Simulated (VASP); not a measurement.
# VAu (R-3m) in VASP: relaxation of shape and atoms at fixed volume with PBEsol

Aim: the relaxation of shape and atoms at fixed volume of VAu with PBEsol.

All numbers are computed with VASP 6.6.1; they aren't measurements. Logs are shortened: lines on timing, memory, paths and dates and some standing lists are left out, and cuts for length are marked.

## Step 1: The cell of the first run

The structure is trigonal, space group R-3m (No. 166). The conventional cell has a = 2.723 Å, b = 2.723 Å, c = 13.520 Å, α = 90.00°, β = 90.00°, γ = 120.00°. Within 3.6 Å of V (site symmetry -3m) lie 6 V at 2.72 Å and 6 Au at 2.75 Å. Au (site symmetry -3m) has 6 Au at 2.72 Å and 6 V at 2.75 Å within 3.6 Å.

## Step 2: Relaxation of shape and atoms at fixed volume, PBEsol, collinear spin (14.47 Å³/atom)

Contents of INCAR:

```
ALGO     = Normal         # electronic algorithm
EDIFF    = 1E-7           # SCF threshold, eV
EDIFFG   = -0.01          # ionic threshold
ENCUT    = 600            # plane-wave cutoff, eV
GGA      = PS             # functional
IBRION   = 2              # ionic algorithm
ISIF     = 4              # what is computed and relaxed
ISMEAR   = 0              # smearing method
ISPIN    = 2              # spin polarisation
KPAR     = 4            
LASPH    = True           # aspherical terms in the spheres
LCHARG   = False          # write CHGCAR
LMAXMIX  = 4              # l up to which the mixer works
LORBIT   = 11             # projections on sites
LREAL    = False          # projectors in reciprocal space
LWAVE    = False          # write WAVECAR
MAGMOM   = 0.05 0         # initial moments
NELM     = 150            # most SCF steps
NSW      = 60             # ionic steps
PREC     = Accurate       # precision mode
SIGMA    = 0.05           # smearing width, eV
```

Contents of KPOINTS:

```
k-points
0
Gamma
  14 14 14
```

Contents of POSCAR:

```
VAu
1.0
    1.3616214068      0.7861324857      4.5068003850
   -1.3616214068      0.7861324857      4.5068003850
    0.0000000000     -1.5722649714      4.5068003850
V Au
1 1
Direct
    0.5000000000      0.5000000000      0.5000000000
    0.0000000000      0.0000000000      0.0000000000
```

Potentials or basis: VASP PAW PBE potentials, release 64 (V_sv, Au).

Started as:

```sh
cat potpaw_PBE.64/V_sv/POTCAR potpaw_PBE.64/Au/POTCAR > POTCAR
mpirun -np 4 vasp_std > vasp.out
```

OUTCAR:

```text
EDIFF = 1E-7
   EDIFFG = -0.01
   ENCUT = 600
   GGA = PS
   IBRION = 2
   ISIF = 4
   ISMEAR = 0
   ISPIN = 2
   LASPH = True
   LORBIT = 11
   LREAL = False
   NELM = 150
   NSW = 60
   PREC = Accurate

 ion  position               nearest neighbor table
   1  0.500  0.500  0.500-   2 2.75   2 2.75   2 2.75   2 2.75   2 2.75   2 2.75
   2  0.000  0.000  0.000-   1 2.75   1 2.75   1 2.75   1 2.75   1 2.75   1 2.75

  LATTYP: Found a trigonal (rhomboedric) cell.
 ALAT       =     4.7731820467
 COS(alpha) =     0.8372478480

  Lattice vectors:

 A1 = (   1.3616214068,   0.7861324857,   4.5068003850)
 A2 = (  -1.3616214068,   0.7861324857,   4.5068003850)
 A3 = (   0.0000000000,  -1.5722649714,   4.5068003850)

Analysis of symmetry for initial positions (statically):
=====================================================================
 Subroutine PRICEL returns:
 Original cell was already a primitive cell.

 Routine SETGRP: Setting up the symmetry group for a
 trigonal (rhombohedral) supercell.

 Subroutine GETGRP returns: Found 12 space group operations
 (whereof 12 operations were pure point group operations)
 out of a pool of 12 trial point group operations.

The static configuration has the point symmetry D_3d.

Analysis of symmetry for dynamics (positions and initial velocities):
=====================================================================
 Subroutine PRICEL returns:
 Original cell was already a primitive cell.

 Routine SETGRP: Setting up the symmetry group for a
 trigonal (rhombohedral) supercell.

 Subroutine GETGRP returns: Found 12 space group operations
 (whereof 12 operations were pure point group operations)
 out of a pool of 12 trial point group operations.

The dynamic configuration has the point symmetry D_3d.

Analysis of structural, dynamic, and magnetic symmetry:
=====================================================================
 Subroutine PRICEL returns:
 Original cell was already a primitive cell.

 Routine SETGRP: Setting up the symmetry group for a
 trigonal (rhombohedral) supercell.

 Subroutine GETGRP returns: Found 12 space group operations
 (whereof 12 operations were pure point group operations)
 out of a pool of 12 trial point group operations.

The overall configuration has the point symmetry D_3d.

 Subroutine INISYM returns: Found 12 space group operations
 (whereof 12 operations are pure point group operations),
 and found     1 'primitive' translations

----------------------------------------------------------------------------------------

                                     Primitive cell

  volume of cell :      28.9449

  direct lattice vectors                    reciprocal lattice vectors
     1.361621407  0.786132486  4.506800385     0.367209268  0.212008370  0.073962302
    -1.361621407  0.786132486  4.506800385    -0.367209268  0.212008370  0.073962302
     0.000000000 -1.572264971  4.506800385     0.000000000 -0.424016739  0.073962302

  length of vectors
     4.773182047  4.773182047  4.773182047     0.430419118  0.430419118  0.430419118

  position of ions in fractional coordinates (direct lattice)
     0.500000000  0.500000000  0.500000000
     0.000000000  0.000000000  0.000000000

  ion indices of the primitive-cell ions
   primitive index   ion index
                 1           1
                 2           2

----------------------------------------------------------------------------------------

 KPOINTS: k-points

Automatic generation of k-mesh.
 Grid dimensions read from file:
 generate k-points for:   14   14   14

 Generating k-lattice:

  Cartesian coordinates                     Fractional coordinates (reciprocal lattice)
     0.026229233  0.015143455  0.005283022     0.071428571  0.000000000  0.000000000
    -0.026229233  0.015143455  0.005283022     0.000000000  0.071428571  0.000000000
     0.000000000 -0.030286910  0.005283022     0.000000000  0.000000000  0.071428571

  Length of vectors
     0.030744223  0.030744223  0.030744223

  Shift w.r.t. Gamma in fractional coordinates (k-lattice)
     0.000000000  0.000000000  0.000000000

 Subroutine IBZKPT returns following result:
 ===========================================

 Found    288 irreducible k-points:

 Following reciprocal coordinates:
            Coordinates               Weight
  0.000000  0.000000  0.000000      1.000000
  0.071429  0.000000  0.000000      6.000000
  0.142857  0.000000  0.000000      6.000000
  0.214286  0.000000  0.000000      6.000000
  0.285714  0.000000  0.000000      6.000000
  0.357143 -0.000000  0.000000      6.000000
[... 16 lines left out ...]
  0.214286  0.142857  0.000000     12.000000
  0.285714  0.142857  0.000000     12.000000
 [... further k-points ...]
   k-points           NKPTS =    288   k-points in BZ     NKDIM =    288   number of bands    NBANDS=     16
   number of dos      NEDOS =    301   number of ions     NIONS =      2
   total plane-waves  NPLWV =  64000
   dimension x,y,z NGX =    40 NGY =   40 NGZ =   40
   dimension x,y,z NGXF=    80 NGYF=   80 NGZF=   80
   ions per type =               1   1
   NGX,Y,Z   is equivalent  to a cutoff of  13.93, 13.93, 13.93 a.u.
   NGXF,Y,Z  is equivalent  to a cutoff of  27.86, 27.86, 27.86 a.u.
 SYSTEM =  unknown system
   PREC   = accura    normal or accurate (medium, high low for compatibility)
   ISTART =      0    job   : 0-new  1-cont  2-samecut
   ICHARG =      2    charge: 1-file 2-atom 10-const
   ISPIN  =      2    spin polarized calculation?
   LNONCOLLINEAR =      F non collinear calculations
   LSORBIT =      F    spin-orbit coupling
   LASPH  =      T    aspherical Exc in radial PAW
   ENCUT  =  600.0 eV  44.10 Ry    6.64 a.u.   9.53  9.53  9.53*2*pi/ulx,y,z
   NELM   =    150;   NELMIN=  2; NELMDL= -5     # of ELM steps
   EDIFF  = 0.1E-06   stopping-criterion for ELM
   LREAL  =      F    real-space projection
   EDIFFG = -.1E-01   stopping-criterion for IOM
   NSW    =     60    number of steps for IOM
   IBRION =      2    ionic relax: 0-MD 1-quasi-New 2-CG
   NFREE  =      1    steps in history (QN), initial steepest desc. (CG)
   ISIF   =      4    stress and relaxation
   ISYM   =      2    0-nonsym 1-usesym 2-fastsym
   POTIM  = 0.5000    time-step for ionic-motion
   TEBEG  =    0.0;   TEEND  =   0.0 temperature during run
   PSTRESS=    0.0 pullay stress
   NELECT =      24.0000    total number of electrons
   NUPDOWN=      -1.0000    fix difference up-down
   EMIN   =  10.00;   EMAX   =-10.00  energy-range for DOS
   EFERMI =   0.00;   METHOD = LEGACY
   ISMEAR =     0;   SIGMA  =   0.05  broadening in eV -4-tet -1-fermi 0-gaus
   EFERMI_NEDOS =   21; number of points for ismear=-14 and -15
   IALGO  =     38    algorithm
   IMIX   =      4    mixing-type and parameters
     AMIX     =   0.40;   BMIX     =  1.00
     AMIX_MAG =   1.60;   BMIX_MAG =  1.00
  volume/ion in A,a.u.               =      14.47        97.66
  Fermi-wavevector in a.u.,A,eV,Ry     =   1.537994  2.906388 32.183574  2.365426
  Thomas-Fermi vector in A             =   2.644425
   LORBIT       =     11    0 simple, 1 ext, 2 COOP (PROOUT), +10 PAW based schemes
   GGA     = PS    functional components
   LHFCALC =     F    Hartree Fock is set to
   AEXX    =    0.0000 exact exchange contribution
   IVDW    =     0    specifies the selected vdW correction
   LEPSILON=     F    determine dielectric tensor
   LRPA    =     F    only Hartree local field effects (RPA)
 conjugate gradient relaxation of ions
 spin polarized calculation
 Gauss-broadening in eV      SIGMA  =   0.05
  energy-cutoff  :      600.00
  volume of cell :       28.94
 maximum number of plane-waves:      1014
 NGX is ok and might be reduce to    40

 number of electron      23.9999999 magnetization       0.0024098

 Free energy of the ion-electron system (eV)
  ---------------------------------------------------
  ext. energy  EPLUGINS =         0.00000000
  ---------------------------------------------------
  free energy    TOTEN  =       -13.19737790 eV

  energy without entropy =      -13.19359554  energy(sigma->0) =      -13.19548672

 E-fermi :  10.8097     XC(G=0): -13.2814

 val. band max:       10.8094176301   @ k =   0.4286   0.4286   0.0000
 cond. band min:      10.8098197683   @ k =  -0.2143   0.5000   0.1429
 fundamental gap:      0.0004021382
 Fermi energy:        10.8096620799

 spin component 1

 k-point     1 :       0.0000    0.0000    0.0000
  band No.  band energies     occupation
      1     -53.2124      1.00000
      2     -27.3250      1.00000
      3     -26.7613      1.00000
      4     -26.7613      1.00000
      5       0.5629      1.00000
      6       3.5891      1.00000
[... 8 lines left out ...]
     15      12.7248      0.00000
     16      12.7248      0.00000
[... 419 lines left out ...]
 k-point    24 :       0.2857    0.1429    0.0000
  band No.  band energies     occupation
      1     -53.1639      1.00000
      2     -27.2842      1.00000
      3     -27.0340      1.00000
      4     -26.8439      1.00000
      5       2.7100      1.00000
      6       4.4861      1.00000
[... 8 lines left out ...]
     15      12.4720      0.00000
     16      14.5261      0.00000

 [... further k-points ...]

 spin component 2

 k-point     1 :       0.0000    0.0000    0.0000
  band No.  band energies     occupation
      1     -53.2106      1.00000
      2     -27.3235      1.00000
      3     -26.7595      1.00000
      4     -26.7595      1.00000
      5       0.5631      1.00000
      6       3.5895      1.00000
[... 8 lines left out ...]
     15      12.7262      0.00000
     16      12.7262      0.00000
[... 419 lines left out ...]
 k-point    24 :       0.2857    0.1429    0.0000
  band No.  band energies     occupation
      1     -53.1622      1.00000
      2     -27.2826      1.00000
      3     -27.0322      1.00000
      4     -26.8420      1.00000
      5       2.7103      1.00000
      6       4.4862      1.00000
[... 8 lines left out ...]
     15      12.4737      0.00000
     16      14.5271      0.00000

 [... further k-points ...]
[... 5 lines left out ...]
  --------------------------------------------------------------------------------------
  -------------------------------------------------------------------------------------
  Total        1.5752108      1.5752108      1.5632320      0.0000000     -0.0000000      0.0000000
  in kB       87.1921874     87.1921874     86.5291310      0.0000000     -0.0000000      0.0000000
  external PRESSURE =      86.9711686 kB  Pullay stress =       0.0000000 kB

 VOLUME and BASIS-vectors are now :
 -----------------------------------------------------------------------------
  energy-cutoff  :      600.00
  volume of cell :       28.94
      direct lattice vectors                 reciprocal lattice vectors
     1.361621407  0.786132486  4.506800385     0.367209268  0.212008370  0.073962302
    -1.361621407  0.786132486  4.506800385    -0.367209268  0.212008370  0.073962302
     0.000000000 -1.572264971  4.506800385     0.000000000 -0.424016739  0.073962302

 POSITION                                       TOTAL-FORCE (eV/Angst)
 -----------------------------------------------------------------------------------
      0.00000      0.00000      6.76020         0.000000     -0.000000     -0.000000
      0.00000      0.00000      0.00000         0.000000      0.000000      0.000000
 -----------------------------------------------------------------------------------
    total drift:                               -0.000000      0.000000     -0.000000

  FREE ENERGIE OF THE ION-ELECTRON SYSTEM (eV)
  ---------------------------------------------------
  free  energy   TOTEN  =       -13.1973778958 eV

  energy  without entropy=      -13.1935955363  energy(sigma->0) =      -13.19548672

 reached required accuracy - stopping structural energy minimisation

 total charge

# of ion       s       p       d       tot
------------------------------------------
    1        2.297   6.190   3.035  11.522
    2        0.666   0.599   8.645   9.910
--------------------------------------------------
tot          2.963   6.789  11.680  21.432

 magnetization (x)

# of ion       s       p       d       tot
------------------------------------------
    1        0.000   0.000   0.002   0.002
    2       -0.000   0.000   0.000   0.000
--------------------------------------------------
tot          0.000   0.000   0.002   0.002
```

Run time: 1.7 min. Hardware: 4 MPI ranks of Intel Xeon 6975P-C (Granite Rapids), shared host; peak memory 0.5 GiB.

What came out:

```yaml
Free_energy: -13.1974 eV
Pressure_after_relaxing: 8.7 GPa
Band_gap_on_the_k_mesh: zero (filled and empty bands overlap)
Net_moment: 0.00 μB per cell
Valence_electrons_inside_the_program's_atomic_spheres: V 11.52; Au 9.91
```

Final structure:
```cif
data_structure
_symmetry_space_group_name_H-M 'P 1'
_symmetry_Int_Tables_number 1
_cell_length_a 4.7732
_cell_length_b 4.7732
_cell_length_c 4.7732
_cell_angle_alpha 33.149
_cell_angle_beta 33.149
_cell_angle_gamma 33.149
_cell_volume 28.94
loop_
_atom_site_label
_atom_site_type_symbol
_atom_site_fract_x
_atom_site_fract_y
_atom_site_fract_z
_atom_site_occupancy
V1 V 0.50000 0.50000 0.50000 1
Au1 Au 0.00000 0.00000 0.00000 1
```

Caveat: the PAW data sets were made with another functional, which shifts forces and pressure a little; spin-orbit coupling is left out, which moves the levels of the heavy elements.
